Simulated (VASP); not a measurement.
AgO: single point with PBEsol

Crystal: AgO.

```
Ag O
1.0
     0.00000    2.46820    2.46820
     2.46820    0.00000    2.46820
     2.46820    2.46820    0.00000
Ag O
1 1
Direct
  0.00000 0.00000 0.00000
  0.75000 0.75000 0.75000
```

This cell differs from its parent crystal: strain +0.025 along x and y, +0.025 along z.

```json
{
 "Program": "VASP 6.6.1",
 "Task": "single point",
 "Functional": "PBEsol",
 "Potentials or basis": "VASP PAW PBE potentials, release 64 (Ag, O)",
 "Cutoff": "520 eV",
 "k mesh": "18 × 18 × 18",
 "Occupations": "gaussian, width 0.15 eV",
 "Spin": "no spin polarisation",
 "Dipole correction": "no",
 "Further INCAR settings": "ALGO = Normal; EDIFF = 1e-07; NBANDS = 16"
}
```

The pressure is 0.8 GPa. The band gap on the k mesh is zero (an odd number of electrons rules out a gap without spin polarisation).

Levels at points of the mesh, in eV from the Fermi level:
```tsv
k point	band 6	band 7	band 8	band 9	band 10	band 11	band 12	band 13
(0.00, 0.00, 0.00)	-3.03	0.28	0.83	0.83	0.83	13.69	13.69	13.69
(0.50, 0.00, 0.00)	-2.86	-2.68	-0.03	-0.03	5.30	6.77	13.56	13.56
(0.50, 0.50, 0.00)	-2.71	-1.75	-1.31	-1.31	5.90	8.64	11.26	13.11
```

Run time: 2.5 min on 1 thread of Intel(R) Xeon(R) Platinum 8488C (Sapphire Rapids), with other jobs on the host, peak memory 0.22 GiB.

Caveat: the cell differs from its parent crystal (strain +0.025 along x and y, +0.025 along z); the PAW data sets were made with another functional, which shifts forces and pressure a little; an odd number of electrons without spin polarisation forces a metal; a magnetic or distorted state may lie lower.
